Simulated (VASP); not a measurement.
# Ni (Pm-3n) in VASP: further runs, part 2 of 2

VASP 6.6.1.

## Step 4: Relaxation of cell and atoms, revPBE

This run uses another cell than the first one, of 10.94 Å³/atom.

INCAR reads:

```
SYSTEM = Ni
PREC = Accurate ; ENCUT = 600
EDIFF = 1E-6 ; ISMEAR = -1
SIGMA = 0.1 ; LREAL = .False.
LASPH = .True. ; NELM = 80
ALGO = Normal ; ISIF = 3
LWAVE = .False. ; LCHARG = .False.
GGA = RE ; IBRION = 2
NSW = 80 ; EDIFFG = -0.01
```

KPOINTS reads:

```
Automatic mesh
0
Gamma
  6 6 6
  0 0 0
```

POSCAR reads:

```
Ni
1.0
    4.4398105893      0.0000000000      0.0000000000
    0.0000000000      4.4398105893      0.0000000000
    0.0000000000      0.0000000000      4.4398105893
Ni
8
Direct
    0.0000000000      0.0000000000      0.0000000000
    0.5000000000      0.5000000000      0.5000000000
    0.2500000000      0.0000000000      0.5000000000
    0.7500000000      0.0000000000      0.5000000000
    0.5000000000      0.2500000000      0.0000000000
    0.5000000000      0.7500000000      0.0000000000
    0.0000000000      0.5000000000      0.2500000000
    0.0000000000      0.5000000000      0.7500000000
```

Potentials or basis: VASP PAW PBE potentials, release 64 (Ni).

Run with:

```
$ cat potpaw_PBE.64/Ni/POTCAR > POTCAR
$ mpirun -np 1 vasp_std > vasp.out
```

OUTCAR:

```text
SYSTEM = Ni
   PREC = Accurate
   ENCUT = 600
   EDIFF = 1E-6
   ISMEAR = -1
   LREAL = .False.
   LASPH = .True.
   NELM = 80
   ISIF = 3
   GGA = RE
   IBRION = 2
   NSW = 80
   EDIFFG = -0.01

 ion  position               nearest neighbor table
   1  0.000  0.000  0.000-   3 2.48   4 2.48   5 2.48   6 2.48   7 2.48   8 2.48   3 2.48   4 2.48
                             7 2.48   8 2.48   5 2.48   6 2.48
   2  0.500  0.500  0.500-   3 2.48   4 2.48   5 2.48   6 2.48   7 2.48   8 2.48   5 2.48   6 2.48
                             3 2.48   4 2.48   7 2.48   8 2.48
   3  0.250  0.000  0.500-   4 2.22   4 2.22   1 2.48   1 2.48   2 2.48   2 2.48   8 2.72   5 2.72
                             5 2.72   6 2.72   6 2.72   7 2.72   8 2.72   7 2.72
   4  0.750  0.000  0.500-   3 2.22   3 2.22   1 2.48   1 2.48   2 2.48   2 2.48   8 2.72   5 2.72
                             5 2.72   6 2.72   6 2.72   7 2.72   8 2.72   7 2.72
   5  0.500  0.250  0.000-   6 2.22   6 2.22   1 2.48   2 2.48   2 2.48   1 2.48   8 2.72   4 2.72
                             3 2.72   4 2.72   3 2.72   7 2.72   7 2.72   8 2.72
   6  0.500  0.750  0.000-   5 2.22   5 2.22   1 2.48   2 2.48   2 2.48   1 2.48   8 2.72   4 2.72
                             3 2.72   4 2.72   3 2.72   7 2.72   7 2.72   8 2.72
   7  0.000  0.500  0.250-   8 2.22   8 2.22   1 2.48   2 2.48   1 2.48   2 2.48   3 2.72   4 2.72
                             5 2.72   3 2.72   4 2.72   6 2.72   5 2.72   6 2.72
   8  0.000  0.500  0.750-   7 2.22   7 2.22   1 2.48   2 2.48   1 2.48   2 2.48   3 2.72   4 2.72
                             5 2.72   3 2.72   4 2.72   6 2.72   5 2.72   6 2.72

  LATTYP: Found a simple cubic cell.
 ALAT       =     4.4398105893

  Lattice vectors:

 A1 = (   4.4398105893,   0.0000000000,   0.0000000000)
 A2 = (   0.0000000000,   4.4398105893,   0.0000000000)
 A3 = (   0.0000000000,   0.0000000000,   4.4398105893)

Analysis of symmetry for initial positions (statically):
=====================================================================
 Subroutine PRICEL returns:
 Original cell was already a primitive cell.

 Routine SETGRP: Setting up the symmetry group for a
 simple cubic supercell.

 Subroutine GETGRP returns: Found 48 space group operations
 (whereof 24 operations were pure point group operations)
 out of a pool of 48 trial point group operations.

The static configuration has the point symmetry T_h .
 The point group associated with its full space group is O_h .

[... 136 lines left out ...]
   EFERMI_NEDOS =   21; number of points for ismear=-14 and -15
   IALGO  =     38    algorithm
   IMIX   =      4    mixing-type and parameters
     AMIX     =   0.40;   BMIX     =  1.00
     AMIX_MAG =   1.60;   BMIX_MAG =  1.00
  volume/ion in A,a.u.               =      10.94        73.82
  Fermi-wavevector in a.u.,A,eV,Ry     =   1.588816  3.002428 34.345698  2.524338
  Thomas-Fermi vector in A             =   2.687762
   LORBIT       =      0    0 simple, 1 ext, 2 COOP (PROOUT), +10 PAW based schemes
   GGA     = RE    functional components
   LHFCALC =     F    Hartree Fock is set to
   AEXX    =    0.0000 exact exchange contribution
   IVDW    =     0    specifies the selected vdW correction
   LEPSILON=     F    determine dielectric tensor
   LRPA    =     F    only Hartree local field effects (RPA)
 conjugate gradient relaxation of ions
 non-spin polarized calculation
  energy-cutoff  :      600.00
  volume of cell :       87.52
 maximum number of plane-waves:      2968
 NGX is ok and might be reduce to    36

--------------------------------------- Ionic step        1  -------------------------------------------

 number of electron      79.9999927 magnetization

 Free energy of the ion-electron system (eV)
  ---------------------------------------------------
  ext. energy  EPLUGINS =         0.00000000
  ---------------------------------------------------
  free energy    TOTEN  =       -39.44989675 eV

  energy without entropy =      -38.78685341  energy(sigma->0) =      -39.11837508

------------------------ aborting loop because EDIFF is reached ----------------------------------------

  FORCE on cell =-STRESS in cart. coord.  units (eV):
  Direction    XX          YY          ZZ          XY          YZ          ZX
  --------------------------------------------------------------------------------------
  -------------------------------------------------------------------------------------
  Total        3.7216503      3.7216503      3.7216503      0.0000000      0.0000000      0.0000000
  in kB       68.1322637     68.1322637     68.1322637      0.0000000      0.0000000      0.0000000
  external PRESSURE =      68.1322637 kB  Pullay stress =       0.0000000 kB
[... 71 lines left out ...]
--------------------------------------- Ionic step        3  -------------------------------------------

 number of electron      79.9999950 magnetization

 Free energy of the ion-electron system (eV)
  ---------------------------------------------------
  ext. energy  EPLUGINS =         0.00000000
  ---------------------------------------------------
  free energy    TOTEN  =       -39.51557505 eV

  energy without entropy =      -38.82773232  energy(sigma->0) =      -39.17165368

 E-fermi :   8.7695     XC(G=0): -12.9055

 val. band max:        8.7680795900   @ k =   0.0000   0.0000   0.0000
 cond. band min:       8.7726479969   @ k =   0.1667   0.0000   0.0000
 fundamental gap:      0.0045684069
 Fermi energy:         8.7695036548

 k-point     1 :       0.0000    0.0000    0.0000
  band No.  band energies     occupation
      1       0.1814      2.00000
      2       4.4356      2.00000
      3       4.4356      2.00000
      4       5.0270      2.00000
      5       5.5039      2.00000
      6       5.5039      2.00000
[... 1044 lines left out ...]
  FREE ENERGIE OF THE ION-ELECTRON SYSTEM (eV)
  ---------------------------------------------------
  free  energy   TOTEN  =       -39.5155750531 eV

  energy  without entropy=      -38.8277323151  energy(sigma->0) =      -39.17165368

 reached required accuracy - stopping structural energy minimisation
```

CONTCAR:

```text
Ni
   1.00000000000000
     4.4932911944152822   -0.0000000000000000    0.0000000000000000
     0.0000000000000000    4.4932911944152822    0.0000000000000000
    -0.0000000000000000    0.0000000000000000    4.4932911944152822
  Ni
     8
Direct
     0.0000000000000000    0.0000000000000000    0.0000000000000000
     0.5000000000000000    0.5000000000000000    0.5000000000000000
     0.2500000000000000    0.0000000000000000    0.5000000000000000
     0.7500000000000000    0.0000000000000000    0.5000000000000000
     0.5000000000000000    0.2500000000000000    0.0000000000000000
     0.5000000000000000    0.7500000000000000    0.0000000000000000
     0.0000000000000000    0.5000000000000000    0.2500000000000000
     0.0000000000000000    0.5000000000000000    0.7500000000000000

  0.00000000E+00  0.00000000E+00  0.00000000E+00
  0.00000000E+00  0.00000000E+00  0.00000000E+00
  0.00000000E+00  0.00000000E+00  0.00000000E+00
  0.00000000E+00  0.00000000E+00  0.00000000E+00
  0.00000000E+00  0.00000000E+00  0.00000000E+00
  0.00000000E+00  0.00000000E+00  0.00000000E+00
  0.00000000E+00  0.00000000E+00  0.00000000E+00
  0.00000000E+00  0.00000000E+00  0.00000000E+00
```

It took 4.6 min on 1 thread of Intel Xeon 8481C, shared host; peak memory 0.25 GiB.

Results:

| Quantity | Value |
| --- | --- |
| Free energy | -39.5156 eV |
| Relaxed volume | 11.34 Å³/atom |
| Relaxed cell | a = 4.493 Å, b = 4.493 Å, c = 4.493 Å, α = 90.00°, β = 90.00°, γ = 90.00° |
| Space group after relaxing (to 0.1 Å) | Pm-3n (No. 223) |
| Energy gained by relaxing | 8.2 meV/atom |
| Ionic steps | 3 |
| Pressure after relaxing | 0.0 GPa |
| Band gap on the k mesh | zero (bands 40 and 41 overlap by 0.13 eV) |

The path:
```
step  energy change (eV)  largest force (eV/Å)  pressure (GPa)  volume (Å³)
   1              0.0000                0.0000            6.81        87.52
   2             -0.0208                0.0000           -4.84        93.54
   3             -0.0657                0.0000            0.03        90.72
```

Final structure:
```
CELL_PARAMETERS angstrom
4.49329 0.00000 0.00000
0.00000 4.49329 0.00000
0.00000 0.00000 4.49329
ATOMIC_POSITIONS crystal
Ni 0.00000 0.00000 0.00000
Ni 0.50000 0.50000 0.50000
Ni 0.25000 0.00000 0.50000
Ni 0.75000 0.00000 0.50000
Ni 0.50000 0.25000 0.00000
Ni 0.50000 0.75000 0.00000
Ni 0.00000 0.50000 0.25000
Ni 0.00000 0.50000 0.75000
```

Caveat: the PAW data sets were made with another functional, which shifts forces and pressure a little; the run has no spin polarisation.

## Step 5: Summary

| task | cell | k mesh | cutoff (eV) | gap on the mesh (eV) | pressure (GPa) |
| --- | --- | --- | --- | --- | --- |
| single point | a = 4.493 Å, 8 atoms | 6 × 6 × 6 | 520 | none | 0.1 |
| single point | a = 4.493 Å, 8 atoms | 8 × 8 × 8 | 520 | none | 0.1 |
| relaxation of cell and atoms | relaxed from a = 4.440 Å, 8 atoms | 6 × 6 × 6 | 600 | none | 0.0 |

Alike in all rows: level revPBE; potentials or basis VASP PAW PBE potentials, release 64 (Ni); no spin polarisation; smearing fermi-dirac 0.1 eV.

Caveats: the PAW data sets were made with another functional, which shifts forces and pressure a little; the run has no spin polarisation.

Absolute energies hang on the potentials; compare differences alone.
